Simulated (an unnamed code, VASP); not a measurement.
**One calculation of TaN, two programs**

File INCAR:

```
SYSTEM = TaN
  PREC = Accurate
  ENCUT = 700
  EDIFF = 1E-6
  ISMEAR = 0
  SIGMA = 0.15
  LREAL = .False.
  LASPH = .True.
  NELM = 120
  ALGO = Normal
  ISIF = 2
  LWAVE = .False.
  LCHARG = .False.
  GGA = PE
  NBANDS = 16
  GGA_COMPAT = .False.
```

File KPOINTS:

```
Automatic mesh
0
Gamma
  18 18 18
  0 0 0
```

The input POSCAR:

```
TaN
1.0
   -0.3312168385      2.2081122570      2.1787443640
    1.8768954184      0.0000000000      1.8475275254
    2.2081122570      2.2081122570     -0.3312168385
Ta N
1 1
Direct
    0.5000000000      0.5000000000      0.5000000000
    0.0000000000      0.0000000000      0.0000000000
```

Input for the unnamed code:

```yaml
crystal:
  lattice:
    - [-0.3312168385, 2.208112257, 2.178744364]
    - [1.8768954184, 0.0, 1.8475275254]
    - [2.208112257, 2.208112257, -0.3312168385]
  atoms:
    - { symbol: Ta, position: [0.5, 0.5, 0.5] }
    - { symbol: "N", position: [0.0, 0.0, 0.0] }
basis:
  ecutwfc: 520.0
kpoints:
  mp_grid: { grid: [18, 18, 18] }
hamiltonian:
  xc: pbe
  pseudopotentials: { kind: paw, paw: { folder: soft_1 } }
scf:
  occupations: { method: gaussian, width: 0.15 }
output:
  forces: true
  stress: true
  eigenvalues: true
```

Change from the starting cell: engineering shear strain xz -0.3000, normal strain along z -0.0133.

Alike in both runs: task single point; functional PBE; k mesh 18 × 18 × 18; occupations gaussian, width 0.15 eV; no spin polarisation.

```csv
,VASP,unnamed code
version,VASP 6.6.1,unnamed code
potentials or method,"VASP PAW PBE potentials, release 64 (Ta_sv_GW, N)","scalar-relativistic, plane waves, PAW"
plane-wave cutoff (eV),700,520
valence electrons in the cell,18,18
```

The unnamed code gave:

```
gap on the k mesh at the Fermi level (eV)                     : none
pressure (GPa)                                                : 15.0
traceless stress, the component that is largest in VASP (GPa) : 31.03
```

Task: Which values does VASP return?

Result: gap on the k mesh at the Fermi level (eV): none; pressure (GPa): 15.2; traceless stress, the component that is largest in VASP (GPa): 30.86.

A gap of «none» marks a metal or a gap that the smearing closes. With one functional, cell and mesh, what is left measures potentials, basis and numerics.

Spin-orbit coupling is off throughout.

Time and hardware:

|  | unnamed code | VASP |
| --- | --- | --- |
| wall time | 48 s | not given |
| run on | 1 thread | 1 core |
| processor | Arm Neoverse N1 | Intel Xeon Platinum 8488C (Sapphire Rapids) |
| launch command | `dft run input.yaml --threads 1 --pin off --max-ram 2048MiB --backend cpu --events-out ev --progress --plain --runs-dir out` | `mpirun -np 1 vasp_std > vasp.out` |

Each time is that of a single run on a shared host, so it is rough. A run may also have computed things that aren't shown. The unnamed code was a development build.
